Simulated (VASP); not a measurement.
# YSbF6 (Fm-3m) in VASP: single point with r2SCAN

Aim: the single point of YSbF6 with r2SCAN.

Everything below comes from runs of VASP 6.6.1. Logs are shortened: lines on timing, memory, paths and dates and some standing lists are left out, and cuts for length are marked.

### Step 1. The cell of the first run

The structure is cubic, space group Fm-3m (No. 225). The conventional cell has a = 8.315 Å, b = 8.315 Å, c = 8.315 Å, α = 90.00°, β = 90.00°, γ = 90.00°. Sb (site symmetry m-3m) has 6 F at 1.88 Å within 2.5 Å. Y (site symmetry m-3m) has 6 F at 2.28 Å within 3.0 Å. F (site symmetry 4mm) has 1 Sb at 1.88 Å and 1 Y at 2.28 Å within 2.5 Å.

### Step 2. Single point, r2SCAN

Input file POSCAR:

```
YSbF6
1.0
    0.0000000000      4.1577110000      4.1577110000
    4.1577110000      0.0000000000      4.1577110000
    4.1577110000      4.1577110000      0.0000000000
Sb Y F
1 1 6
Direct
    0.0000000000      0.0000000000      0.0000000000
    0.5000000000      0.5000000000      0.5000000000
    0.7740000000      0.2260000000      0.2260000000
    0.2260000000      0.7740000000      0.2260000000
    0.2260000000      0.7740000000      0.7740000000
    0.7740000000      0.2260000000      0.7740000000
    0.2260000000      0.2260000000      0.7740000000
    0.7740000000      0.7740000000      0.2260000000
```

Input file INCAR.step1:

```
SYSTEM = YSbF6
  PREC = Accurate
  ENCUT = 660
  ISMEAR = 1
  SIGMA = 0.0896
  LREAL = .FALSE.
  LASPH = .TRUE.
  NELM = 120
  NBANDS = 39
  GGA = PE
  ALGO = Normal
  EDIFF = 1E-5
  LWAVE = .TRUE.
  LCHARG = .FALSE.
  GGA_COMPAT = .FALSE.
```

Input file INCAR.step2:

```
SYSTEM = YSbF6
  PREC = Accurate
  ENCUT = 660
  EDIFF = 1E-6
  ISMEAR = 1
  SIGMA = 0.0896
  LREAL = .FALSE.
  LASPH = .TRUE.
  NELM = 120
  ALGO = Normal
  ISIF = 2
  LWAVE = .FALSE.
  LCHARG = .FALSE.
  METAGGA = R2SCAN
  LMIXTAU = .TRUE.
  NBANDS = 39
  ISTART = 1
  GGA_COMPAT = .FALSE.
```

Input file KPOINTS:

```
Automatic mesh
0
G
  5 5 5
  0 0 0
```

Potentials or basis: VASP PAW PBE potentials, release 64 (Sb, Y_sv, F).

Launch:

```
$ cat potpaw_PBE.64/Sb/POTCAR potpaw_PBE.64/Y_sv/POTCAR potpaw_PBE.64/F/POTCAR > POTCAR
$ cp INCAR.step1 INCAR
$ mpirun -np 1 vasp_std > vasp.out
$ cp INCAR.step2 INCAR
$ mpirun -np 1 vasp_std > vasp.out
```

OUTCAR:

```text
SYSTEM = YSbF6
   PREC = Accurate
   ENCUT = 660
   EDIFF = 1E-6
   ISMEAR = 1
   LREAL = .FALSE.
   LASPH = .TRUE.
   NELM = 120
   ISIF = 2
   METAGGA = R2SCAN
   ISTART = 1

 ion  position               nearest neighbor table
   1  0.000  0.000  0.000-   3 1.88   4 1.88   5 1.88   6 1.88   7 1.88   8 1.88
   2  0.500  0.500  0.500-   3 2.28   4 2.28   5 2.28   6 2.28   7 2.28   8 2.28
   3  0.774  0.226  0.226-   1 1.88   2 2.28
   4  0.226  0.774  0.226-   1 1.88   2 2.28
   5  0.226  0.774  0.774-   1 1.88   2 2.28
   6  0.774  0.226  0.774-   1 1.88   2 2.28
   7  0.226  0.226  0.774-   1 1.88   2 2.28
   8  0.774  0.774  0.226-   1 1.88   2 2.28

  LATTYP: Found a face centered cubic cell.
 ALAT       =     8.3154220000

  Lattice vectors:

 A1 = (   0.0000000000,   4.1577110000,   4.1577110000)
 A2 = (   4.1577110000,   0.0000000000,   4.1577110000)
 A3 = (   4.1577110000,   4.1577110000,   0.0000000000)

Analysis of symmetry for initial positions (statically):
=====================================================================
 Subroutine PRICEL returns:
 Original cell was already a primitive cell.

 Routine SETGRP: Setting up the symmetry group for a
 face centered cubic supercell.

 Subroutine GETGRP returns: Found 48 space group operations
 (whereof 48 operations were pure point group operations)
 out of a pool of 48 trial point group operations.

The static configuration has the point symmetry O_h .

Analysis of symmetry for dynamics (positions and initial velocities):
=====================================================================
 Subroutine PRICEL returns:
 Original cell was already a primitive cell.

 Routine SETGRP: Setting up the symmetry group for a
 face centered cubic supercell.

 Subroutine GETGRP returns: Found 48 space group operations
 (whereof 48 operations were pure point group operations)
 out of a pool of 48 trial point group operations.

The dynamic configuration has the point symmetry O_h .

 Subroutine INISYM returns: Found 48 space group operations
 (whereof 48 operations are pure point group operations),
 and found     1 'primitive' translations

----------------------------------------------------------------------------------------

                                     Primitive cell

  volume of cell :     143.7450

  direct lattice vectors                    reciprocal lattice vectors
     0.000000000  4.157711000  4.157711000    -0.120258479  0.120258479  0.120258479
     4.157711000  0.000000000  4.157711000     0.120258479 -0.120258479  0.120258479
     4.157711000  4.157711000  0.000000000     0.120258479  0.120258479 -0.120258479

  length of vectors
     5.879891285  5.879891285  5.879891285     0.208293795  0.208293795  0.208293795

  position of ions in fractional coordinates (direct lattice)
     0.000000000  0.000000000  0.000000000
     0.500000000  0.500000000  0.500000000
     0.774000000  0.226000000  0.226000000
     0.226000000  0.774000000  0.226000000
     0.226000000  0.774000000  0.774000000
     0.774000000  0.226000000  0.774000000
     0.226000000  0.226000000  0.774000000
     0.774000000  0.774000000  0.226000000

  ion indices of the primitive-cell ions
   primitive index   ion index
                 1           1
                 2           2
                 3           3
                 4           4
                 5           5
                 6           6
                 7           7
                 8           8

----------------------------------------------------------------------------------------

 KPOINTS: Automatic mesh

Automatic generation of k-mesh.
 Grid dimensions read from file:
 generate k-points for:    5    5    5

 Generating k-lattice:

  Cartesian coordinates                     Fractional coordinates (reciprocal lattice)
    -0.024051696  0.024051696  0.024051696     0.200000000  0.000000000  0.000000000
     0.024051696 -0.024051696  0.024051696     0.000000000  0.200000000  0.000000000
     0.024051696  0.024051696 -0.024051696     0.000000000  0.000000000  0.200000000

  Length of vectors
     0.041658759  0.041658759  0.041658759

  Shift w.r.t. Gamma in fractional coordinates (k-lattice)
     0.000000000  0.000000000  0.000000000

 Subroutine IBZKPT returns following result:
 ===========================================

 Found     10 irreducible k-points:

 Following reciprocal coordinates:
            Coordinates               Weight
  0.000000  0.000000  0.000000      1.000000
  0.200000  0.000000  0.000000      8.000000
  0.400000  0.000000  0.000000      8.000000
  0.200000  0.200000  0.000000      6.000000
  0.400000  0.200000  0.000000     24.000000
 -0.400000  0.200000  0.000000     24.000000
 -0.200000  0.200000  0.000000     12.000000
  0.400000  0.400000  0.000000      6.000000
 -0.400000  0.400000  0.000000     12.000000
 -0.400000  0.400000  0.200000     24.000000
   k-points           NKPTS =     10   k-points in BZ     NKDIM =     10   number of bands    NBANDS=     39
   number of dos      NEDOS =    301   number of ions     NIONS =      8
   total plane-waves  NPLWV = 125000
   dimension x,y,z NGX =    50 NGY =   50 NGZ =   50
   dimension x,y,z NGXF=   100 NGYF=  100 NGZF=  100
   ions per type =               1   1   6
   NGX,Y,Z   is equivalent  to a cutoff of  14.14, 14.14, 14.14 a.u.
   NGXF,Y,Z  is equivalent  to a cutoff of  28.27, 28.27, 28.27 a.u.
 SYSTEM =  YSbF6
   PREC   = accura    normal or accurate (medium, high low for compatibility)
   ISTART =      1    job   : 0-new  1-cont  2-samecut
   ICHARG =      0    charge: 1-file 2-atom 10-const
   ISPIN  =      1    spin polarized calculation?
   LNONCOLLINEAR =      F non collinear calculations
   LSORBIT =      F    spin-orbit coupling
   LASPH  =      T    aspherical Exc in radial PAW
   ENCUT  =  660.0 eV  48.51 Ry    6.96 a.u.  12.32 12.32 12.32*2*pi/ulx,y,z
   NELM   =    120;   NELMIN=  2; NELMDL=  0     # of ELM steps
   EDIFF  = 0.1E-05   stopping-criterion for ELM
   LREAL  =      F    real-space projection
   EDIFFG = 0.1E-04   stopping-criterion for IOM
   NSW    =      0    number of steps for IOM
   IBRION =     -1    ionic relax: 0-MD 1-quasi-New 2-CG
   NFREE  =      0    steps in history (QN), initial steepest desc. (CG)
   ISIF   =      2    stress and relaxation
   ISYM   =      2    0-nonsym 1-usesym 2-fastsym
   POTIM  = 0.5000    time-step for ionic-motion
   TEBEG  =    0.0;   TEEND  =   0.0 temperature during run
   PSTRESS=    0.0 pullay stress
   NELECT =      58.0000    total number of electrons
   NUPDOWN=      -1.0000    fix difference up-down
   EMIN   =  10.00;   EMAX   =-10.00  energy-range for DOS
   EFERMI =   0.00;   METHOD = LEGACY
   ISMEAR =     1;   SIGMA  =   0.09  broadening in eV -4-tet -1-fermi 0-gaus
   EFERMI_NEDOS =   21; number of points for ismear=-14 and -15
   IALGO  =     38    algorithm
   IMIX   =      4    mixing-type and parameters
     AMIX     =   0.40;   BMIX     =  1.00
     AMIX_MAG =   1.60;   BMIX_MAG =  1.00
  volume/ion in A,a.u.               =      17.97       121.25
  Fermi-wavevector in a.u.,A,eV,Ry     =   1.209725  2.286048 19.911225  1.463434
  Thomas-Fermi vector in A             =   2.345293
   LORBIT       =      0    0 simple, 1 ext, 2 COOP (PROOUT), +10 PAW based schemes
   METAGGA = R2SCAN    functional components
   LHFCALC =     F    Hartree Fock is set to
   AEXX    =    0.0000 exact exchange contribution
   IVDW    =     0    specifies the selected vdW correction
   LEPSILON=     F    determine dielectric tensor
   LRPA    =     F    only Hartree local field effects (RPA)
 non-spin polarized calculation
 Methfessel and Paxton  Order N= 1 SIGMA  =   0.09
  energy-cutoff  :      660.00
  volume of cell :      143.75
 maximum number of plane-waves:      5577
 NGX is ok and might be reduce to    50

 number of electron      58.0000023 magnetization

 Free energy of the ion-electron system (eV)
  ---------------------------------------------------
  ext. energy  EPLUGINS =         0.00000000
  ---------------------------------------------------
  free energy    TOTEN  =       -85.97034593 eV

  energy without entropy =      -85.97198456  energy(sigma->0) =      -85.97089214

 E-fermi :   4.2136     XC(G=0):  -8.5238

 val. band max:        4.1638623429   @ k =   0.4000   0.0000   0.0000
 cond. band min:       5.2979536253   @ k =   0.4000   0.4000   0.0000
 fundamental gap:      1.1340912824
 Fermi energy:         4.2136442941

 k-point     1 :       0.0000    0.0000    0.0000
  band No.  band energies     occupation
      1     -42.9442      2.00000
      2     -25.5663      2.00000
      3     -25.1130      2.00000
      4     -25.1130      2.00000
      5     -25.1130      2.00000
      6     -24.3217      2.00000
[... 31 lines left out ...]
     38       9.5268      0.00000
     39       9.5268      0.00000

 k-point     2 :       0.2000    0.0000    0.0000
  band No.  band energies     occupation
      1     -42.9442      2.00000
      2     -25.6446      2.00000
      3     -25.0541      2.00000
      4     -25.0541      2.00000
      5     -25.0073      2.00000
      6     -24.4137      2.00000
[... 31 lines left out ...]
     38       9.8892      0.00000
     39       9.8892      0.00000

 k-point     3 :       0.4000    0.0000    0.0000
  band No.  band energies     occupation
      1     -42.9442      2.00000
      2     -25.7338      2.00000
      3     -24.8982      2.00000
      4     -24.8982      2.00000
      5     -24.8715      2.00000
      6     -24.6204      2.00000
[... 244 lines left out ...]
 k-point     9 :      -0.4000    0.4000    0.0000
  band No.  band energies     occupation
      1     -42.9441      2.00000
      2     -25.6116      2.00000
      3     -25.1240      2.00000
      4     -25.0594      2.00000
      5     -25.0217      2.00000
      6     -24.4106      2.00000
[... 31 lines left out ...]
     38       9.2364      0.00000
     39      10.1289      0.00000

 k-point    10 :      -0.4000    0.4000    0.2000
  band No.  band energies     occupation
      1     -42.9441      2.00000
      2     -25.6485      2.00000
      3     -25.1206      2.00000
      4     -25.0489      2.00000
      5     -24.8797      2.00000
      6     -24.5390      2.00000
[... 31 lines left out ...]
     38       9.5197      0.00000
     39      10.4591      0.00000

------------------------ aborting loop because EDIFF is reached ----------------------------------------

  FORCE on cell =-STRESS in cart. coord.  units (eV):
  Direction    XX          YY          ZZ          XY          YZ          ZX
  --------------------------------------------------------------------------------------
  -------------------------------------------------------------------------------------
  Total       21.7889426     21.7889426     21.7889426      0.0000000      0.0000000      0.0000000
  in kB      242.8588004    242.8588004    242.8588004      0.0000000      0.0000000      0.0000000
  external PRESSURE =     242.8588004 kB  Pullay stress =       0.0000000 kB

 VOLUME and BASIS-vectors are now :
 -----------------------------------------------------------------------------
  energy-cutoff  :      660.00
  volume of cell :      143.75
      direct lattice vectors                 reciprocal lattice vectors
     0.000000000  4.157711000  4.157711000    -0.120258479  0.120258479  0.120258479
     4.157711000  0.000000000  4.157711000     0.120258479 -0.120258479  0.120258479
     4.157711000  4.157711000  0.000000000     0.120258479  0.120258479 -0.120258479

 POSITION                                       TOTAL-FORCE (eV/Angst)
 -----------------------------------------------------------------------------------
      0.00000      0.00000      0.00000        -0.000000      0.000000      0.000000
      4.15771      4.15771      4.15771         0.000000      0.000000      0.000000
      1.87929      4.15771      4.15771         6.709153      0.000000      0.000000
      4.15771      1.87929      4.15771         0.000000      6.709153      0.000000
      6.43614      4.15771      4.15771        -6.709153      0.000000      0.000000
      4.15771      6.43614      4.15771         0.000000     -6.709153      0.000000
      4.15771      4.15771      1.87929         0.000000      0.000000      6.709153
      4.15771      4.15771      6.43614         0.000000      0.000000     -6.709153
 -----------------------------------------------------------------------------------
    total drift:                                0.000000      0.000000      0.000000

  FREE ENERGIE OF THE ION-ELECTRON SYSTEM (eV)
  ---------------------------------------------------
  free  energy   TOTEN  =       -85.9703459253 eV

  energy  without entropy=      -85.9719845551  energy(sigma->0) =      -85.97089214
```

Wall time 8.3 min (1 thread of Intel Xeon 8481C, shared host); peak memory 0.45 GiB.

What came out:

* Free energy: -85.9703 eV
* Pressure: 24.3 GPa
* Largest force: 6.709 eV/Å
* Band gap on the k mesh: 1.13 eV (least direct gap 1.15 eV)

Forces in eV/Å, atoms in the order of the input:
```
Sb   0.000  0.000  0.000
Y    0.000  0.000  0.000
F    6.709  0.000  0.000
F    0.000  6.709  0.000
F   -6.709  0.000  0.000
F    0.000 -6.709  0.000
F    0.000  0.000  6.709
F    0.000  0.000 -6.709
```

Caveat: the cell stands under pressure; the PAW data sets were made with another functional, which shifts forces and pressure a little; spin-orbit coupling is left out, which moves the levels of the heavy elements; an odd mesh through Γ misses points on the zone boundary, where band edges can lie.
